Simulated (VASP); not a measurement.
# MnS (Fm-3m) in VASP: single point with PBE+U

Aim: the single point of MnS with PBE+U.

Everything below comes from runs of VASP 6.6.1. Logs are shortened: lines on timing, memory, paths and dates and some standing lists are left out, and cuts for length are marked.

## Step 1: The cell of the first run

Symmetry: Fm-3m, No. 225, cubic system. Conventional cell: a = 5.309 Å, b = 5.309 Å, c = 5.309 Å, α = 90.00°, β = 90.00°, γ = 90.00°. Within 3.5 Å of Mn (site symmetry m-3m) lie 6 S at 2.65 Å. S (site symmetry m-3m) has 6 Mn at 2.65 Å within 3.5 Å.

## Step 2: Single point, PBE+U, collinear spin, antiferromagnetic start

Input file INCAR:

```
SYSTEM = MnS
  ALGO = Normal
  EDIFF = 1E-6
  ENCUT = 680
  GGA = PE
  GGA_COMPAT = .False.
  ISIF = 2
  ISMEAR = 0
  ISPIN = 2
  LASPH = .True.
  LCHARG = .False.
  LDAU = .True.
  LDAUJ = 0 0
  LDAUL = 2 -1
  LDAUPRINT = 1
  LDAUTYPE = 2
  LDAUU = 3.9 0
  LMAXMIX = 4
  LORBIT = 11
  LREAL = .False.
  LWAVE = .False.
  MAGMOM = 5 -5 0 0
  NBANDS = 33
  NELM = 200
  PREC = Accurate
  SIGMA = 0.05
```

Input file KPOINTS:

```
k-points
0
Gamma
  6 6 4
  0 0 0
```

Input file POSCAR:

```
MnS
1.0
    0.0000000000      2.6543123020     -2.6543123020
    0.0000000000      2.6543123020      2.6543123020
    5.3086246040      0.0000000000      0.0000000000
Mn S
2 2
Direct
    0.0000000000      0.0000000000      0.0000000000
    0.5000000000      0.5000000000      0.5000000000
    0.0000000000      1.0000000000      0.5000000000
    0.5000000000      1.5000000000      1.0000000000
```

Potentials or basis: VASP PAW PBE potentials, release 64 (Mn_sv, S).

Command:

```
> cat potpaw_PBE.64/Mn_sv/POTCAR potpaw_PBE.64/S/POTCAR > POTCAR
> mpirun -np 1 vasp_std > vasp.out
```

OUTCAR:

```text
SYSTEM = MnS
   EDIFF = 1E-6
   ENCUT = 680
   GGA = PE
   ISIF = 2
   ISMEAR = 0
   ISPIN = 2
   LASPH = .True.
   LORBIT = 11
   LREAL = .False.
   NELM = 200
   PREC = Accurate

 ion  position               nearest neighbor table
   1  0.000  0.000  0.000-   3 2.65   4 2.65   3 2.65   4 2.65   4 2.65   4 2.65
   2  0.500  0.500  0.500-   3 2.65   4 2.65   4 2.65   3 2.65   3 2.65   3 2.65
   3  0.000  0.000  0.500-   1 2.65   2 2.65   1 2.65   2 2.65   2 2.65   2 2.65
   4  0.500  0.500  0.000-   1 2.65   2 2.65   2 2.65   1 2.65   1 2.65   1 2.65

  LATTYP: Found a simple tetragonal cell.
 ALAT       =     3.7537644563
 C/A-ratio  =     1.4142135624

  Lattice vectors:

 A1 = (   0.0000000000,   2.6543123020,  -2.6543123020)
 A2 = (   0.0000000000,   2.6543123020,   2.6543123020)
 A3 = (   5.3086246040,   0.0000000000,   0.0000000000)

Analysis of symmetry for initial positions (statically):
=====================================================================
 Subroutine PRICEL returns following result:

  LATTYP: Found a face centered cubic cell.
 ALAT       =     5.3086246040
[... 12 lines left out ...]
 Subroutine GETGRP returns: Found 16 space group operations
 (whereof 16 operations were pure point group operations)
 out of a pool of 16 trial point group operations.

The static configuration has the point symmetry D_4h.

Analysis of symmetry for dynamics (positions and initial velocities):
=====================================================================
 Subroutine PRICEL returns following result:

  LATTYP: Found a face centered cubic cell.
 ALAT       =     5.3086246040
[... 12 lines left out ...]
 Subroutine GETGRP returns: Found 16 space group operations
 (whereof 16 operations were pure point group operations)
 out of a pool of 16 trial point group operations.

The dynamic configuration has the point symmetry D_4h.

Analysis of structural, dynamic, and magnetic symmetry:
=====================================================================
 Subroutine PRICEL returns following result:

  LATTYP: Found a face centered cubic cell.
 ALAT       =     5.3086246040
[... 12 lines left out ...]
 Subroutine GETGRP returns: Found 16 space group operations
 (whereof 16 operations were pure point group operations)
 out of a pool of 16 trial point group operations.

The overall configuration has the point symmetry D_4h.

 Subroutine INISYM returns: Found 16 space group operations
 (whereof 16 operations are pure point group operations),
 and found     2 'primitive' translations

----------------------------------------------------------------------------------------

                                     Primitive cell

  volume of cell :      37.4012

  direct lattice vectors                    reciprocal lattice vectors
    -2.654312302 -2.654312302  0.000000000    -0.188372709 -0.188372709  0.188372709
    -2.654312302  0.000000000 -2.654312302    -0.188372709  0.188372709 -0.188372709
    -0.000000000 -2.654312302 -2.654312302     0.188372709 -0.188372709 -0.188372709

  length of vectors
     3.753764456  3.753764456  3.753764456     0.326271103  0.326271103  0.326271103

  position of ions in fractional coordinates (direct lattice)
[... 127 lines left out ...]

spin component  1

  0.9046 -0.0000  0.0000  0.0000 -0.0000
 -0.0000  0.9065 -0.0000 -0.0000  0.0000
  0.0000 -0.0000  0.9225 -0.0000  0.0002
  0.0000 -0.0000 -0.0000  0.9046 -0.0000
 -0.0000  0.0000  0.0002 -0.0000  0.9223

spin component  2

  0.0119  0.0000 -0.0000 -0.0000  0.0000
  0.0000  0.0109 -0.0000  0.0000 -0.0000
 -0.0000 -0.0000  0.0561 -0.0000  0.0008
 -0.0000  0.0000 -0.0000  0.0119  0.0000
  0.0000 -0.0000  0.0008  0.0000  0.0552

 occupancies and eigenvectors

  o =  0.0109  v =  0.0000  0.0000  0.0000  0.0000  0.0000  0.0000 -1.0000 -0.0000 -0.0000 -0.0000      0.0000  0.0000  0.0000  0.0000  0.0000  0.0000  0.0000  0.0000  0.0000  0.0000
  o =  0.0119  v =  0.0000  0.0000  0.0000  0.0000  0.0000  0.0030 -0.0000 -0.0000  1.0000 -0.0000      0.0000  0.0000  0.0000  0.0000  0.0000  0.0000  0.0000  0.0000  0.0000  0.0000
  o =  0.0119  v =  0.0000  0.0000  0.0000  0.0000  0.0000  1.0000  0.0000  0.0000 -0.0030 -0.0000      0.0000  0.0000  0.0000  0.0000  0.0000  0.0000  0.0000  0.0000  0.0000  0.0000
  o =  0.0547  v =  0.0000  0.0000  0.0000  0.0000  0.0000 -0.0000  0.0000  0.5000  0.0000 -0.8660      0.0000  0.0000  0.0000  0.0000  0.0000  0.0000  0.0000  0.0000  0.0000  0.0000
  o =  0.0566  v =  0.0000  0.0000  0.0000  0.0000  0.0000  0.0000  0.0000 -0.8660  0.0000 -0.5000      0.0000  0.0000  0.0000  0.0000  0.0000  0.0000  0.0000  0.0000  0.0000  0.0000
  o =  0.9046  v =  0.0000 -0.0000  0.0000  1.0000 -0.0000  0.0000  0.0000  0.0000  0.0000  0.0000      0.0000  0.0000  0.0000  0.0000  0.0000  0.0000  0.0000  0.0000  0.0000  0.0000
  o =  0.9046  v =  1.0000  0.0000  0.0000  0.0000  0.0000  0.0000  0.0000  0.0000  0.0000  0.0000      0.0000  0.0000  0.0000  0.0000  0.0000  0.0000  0.0000  0.0000  0.0000  0.0000
  o =  0.9065  v =  0.0000  1.0000 -0.0000  0.0000 -0.0000  0.0000  0.0000  0.0000  0.0000  0.0000      0.0000  0.0000  0.0000  0.0000  0.0000  0.0000  0.0000  0.0000  0.0000  0.0000
  o =  0.9222  v =  0.0000 -0.0000 -0.5000  0.0000  0.8660  0.0000  0.0000  0.0000  0.0000  0.0000      0.0000  0.0000  0.0000  0.0000  0.0000  0.0000  0.0000  0.0000  0.0000  0.0000
  o =  0.9226  v =  0.0000  0.0000  0.8660 -0.0000  0.5000  0.0000  0.0000  0.0000  0.0000  0.0000      0.0000  0.0000  0.0000  0.0000  0.0000  0.0000  0.0000  0.0000  0.0000  0.0000

atom =   2  type =  1  l = 2

 onsite density matrix

spin component  1

  0.0119 -0.0000 -0.0000  0.0000  0.0000
 -0.0000  0.0109  0.0000  0.0000 -0.0000
 -0.0000  0.0000  0.0561 -0.0000  0.0008
  0.0000  0.0000 -0.0000  0.0119  0.0000
  0.0000 -0.0000  0.0008  0.0000  0.0552

spin component  2

  0.9046  0.0000  0.0000 -0.0000 -0.0000
  0.0000  0.9065 -0.0000 -0.0000  0.0000
  0.0000 -0.0000  0.9225 -0.0000  0.0002
 -0.0000 -0.0000 -0.0000  0.9046 -0.0000
 -0.0000  0.0000  0.0002 -0.0000  0.9223

 occupancies and eigenvectors

  o =  0.0109  v = -0.0000 -1.0000  0.0000  0.0000 -0.0000  0.0000  0.0000  0.0000  0.0000  0.0000      0.0000  0.0000  0.0000  0.0000  0.0000  0.0000  0.0000  0.0000  0.0000  0.0000
  o =  0.0119  v = -0.0024  0.0000 -0.0000  1.0000 -0.0000  0.0000  0.0000  0.0000  0.0000  0.0000      0.0000  0.0000  0.0000  0.0000  0.0000  0.0000  0.0000  0.0000  0.0000  0.0000
  o =  0.0119  v =  1.0000 -0.0000  0.0000  0.0024 -0.0000  0.0000  0.0000  0.0000  0.0000  0.0000      0.0000  0.0000  0.0000  0.0000  0.0000  0.0000  0.0000  0.0000  0.0000  0.0000
  o =  0.0547  v = -0.0000  0.0000  0.5000  0.0000 -0.8660  0.0000  0.0000  0.0000  0.0000  0.0000      0.0000  0.0000  0.0000  0.0000  0.0000  0.0000  0.0000  0.0000  0.0000  0.0000
  o =  0.0566  v =  0.0000  0.0000 -0.8660 -0.0000 -0.5000  0.0000  0.0000  0.0000  0.0000  0.0000      0.0000  0.0000  0.0000  0.0000  0.0000  0.0000  0.0000  0.0000  0.0000  0.0000
  o =  0.9046  v =  0.0000  0.0000  0.0000  0.0000  0.0000  1.0000  0.0000  0.0000  0.0000  0.0000      0.0000  0.0000  0.0000  0.0000  0.0000  0.0000  0.0000  0.0000  0.0000  0.0000
  o =  0.9046  v =  0.0000  0.0000  0.0000  0.0000  0.0000  0.0000  0.0000  0.0000  1.0000 -0.0000      0.0000  0.0000  0.0000  0.0000  0.0000  0.0000  0.0000  0.0000  0.0000  0.0000
  o =  0.9065  v =  0.0000  0.0000  0.0000  0.0000  0.0000  0.0000 -1.0000  0.0000  0.0000 -0.0000      0.0000  0.0000  0.0000  0.0000  0.0000  0.0000  0.0000  0.0000  0.0000  0.0000
  o =  0.9222  v =  0.0000  0.0000  0.0000  0.0000  0.0000  0.0000  0.0000  0.5000 -0.0000 -0.8660      0.0000  0.0000  0.0000  0.0000  0.0000  0.0000  0.0000  0.0000  0.0000  0.0000
  o =  0.9226  v =  0.0000  0.0000  0.0000  0.0000  0.0000  0.0000 -0.0000 -0.8660  0.0000 -0.5000      0.0000  0.0000  0.0000  0.0000  0.0000  0.0000  0.0000  0.0000  0.0000  0.0000

 number of electron      42.0000037 magnetization      -0.0000000

 Free energy of the ion-electron system (eV)
  ---------------------------------------------------
  ext. energy  EPLUGINS =         0.00000000
  ---------------------------------------------------
  free energy    TOTEN  =       -25.68452759 eV

  energy without entropy =      -25.68452759  energy(sigma->0) =      -25.68452759

 E-fermi :   7.1426     XC(G=0): -10.3559

 val. band max:        6.7166764091   @ k =   0.5000   0.0000   0.5000
 cond. band min:       7.7435344470   @ k =   0.5000   0.5000   0.0000
 fundamental gap:      1.0268580379
 Fermi energy:         7.1426494970

 spin component 1

 k-point     1 :       0.0000    0.0000    0.0000
  band No.  band energies     occupation
      1     -75.1319      1.00000
      2     -70.1409      1.00000
      3     -43.8807      1.00000
      4     -43.8756      1.00000
      5     -43.8756      1.00000
      6     -38.9743      1.00000
[... 1721 lines left out ...]
     32      13.2537      0.00000
     33      15.0472      0.00000

 [... further k-points ...]
[... 5 lines left out ...]
  --------------------------------------------------------------------------------------
  -------------------------------------------------------------------------------------
  Total       -0.7609521     -0.7445470     -0.7445470     -0.0000000      0.0000000      0.0000000
  in kB      -16.2986580    -15.9472818    -15.9472818     -0.0000000      0.0000000      0.0000000
  external PRESSURE =     -16.0644072 kB  Pullay stress =       0.0000000 kB

 VOLUME and BASIS-vectors are now :
 -----------------------------------------------------------------------------
  energy-cutoff  :      680.00
  volume of cell :       74.80
      direct lattice vectors                 reciprocal lattice vectors
     0.000000000  2.654312302 -2.654312302     0.000000000  0.188372709 -0.188372709
     0.000000000  2.654312302  2.654312302     0.000000000  0.188372709  0.188372709
     5.308624604  0.000000000  0.000000000     0.188372709  0.000000000  0.000000000

 POSITION                                       TOTAL-FORCE (eV/Angst)
 -----------------------------------------------------------------------------------
      0.00000      0.00000      0.00000        -0.000000      0.000000      0.000000
      2.65431      2.65431      0.00000         0.000000     -0.000000     -0.000000
      2.65431      0.00000      0.00000        -0.000000      0.000000      0.000000
      0.00000      2.65431      0.00000        -0.000000     -0.000000      0.000000
 -----------------------------------------------------------------------------------
    total drift:                               -0.000000      0.000000      0.000000

  FREE ENERGIE OF THE ION-ELECTRON SYSTEM (eV)
  ---------------------------------------------------
  free  energy   TOTEN  =       -25.6845275852 eV

  energy  without entropy=      -25.6845275852  energy(sigma->0) =      -25.68452759

 total charge

# of ion       s       p       d       tot
------------------------------------------
    1        2.121   6.004   4.685  12.810
    2        2.121   6.004   4.685  12.810
    3        1.321   2.437   0.000   3.758
    4        1.321   2.437   0.000   3.758
--------------------------------------------------
tot          6.883  16.883   9.369  33.135

 magnetization (x)

# of ion       s       p       d       tot
------------------------------------------
    1        0.028   0.018   4.398   4.444
    2       -0.028  -0.018  -4.398  -4.444
    3       -0.007  -0.020   0.000  -0.027
    4        0.007   0.020   0.000   0.027
--------------------------------------------------
tot          0.000   0.000  -0.000  -0.000
```

It took 4.3 min on 1 thread of Intel Xeon Platinum 8259CL at 2.50GHz (Skylake/Cascade Lake), shared host; peak memory 0.33 GiB.

What came out:

* Free energy: -25.6845 eV
* Pressure: -1.6 GPa
* Band gap on the k mesh: 1.03 eV
* Net moment: 0.00 μB per cell
* Site moments: Mn +4.44, -4.44; S -0.03, +0.03 μB
* Valence electrons inside the program's atomic spheres: Mn 12.81; S 3.76

Eigenvalues of the final occupation matrices:
```tsv
site	spin	trace	eigenvalues
site 1 d	1	4.56	0.90 0.90 0.91 0.92 0.92
site 1 d	2	0.15	0.01 0.01 0.01 0.05 0.06
site 2 d	1	0.15	0.01 0.01 0.01 0.05 0.06
site 2 d	2	4.56	0.90 0.90 0.91 0.92 0.92
```

Caveat: the antiferromagnetic order is the one typed at the start, and another may lie lower.
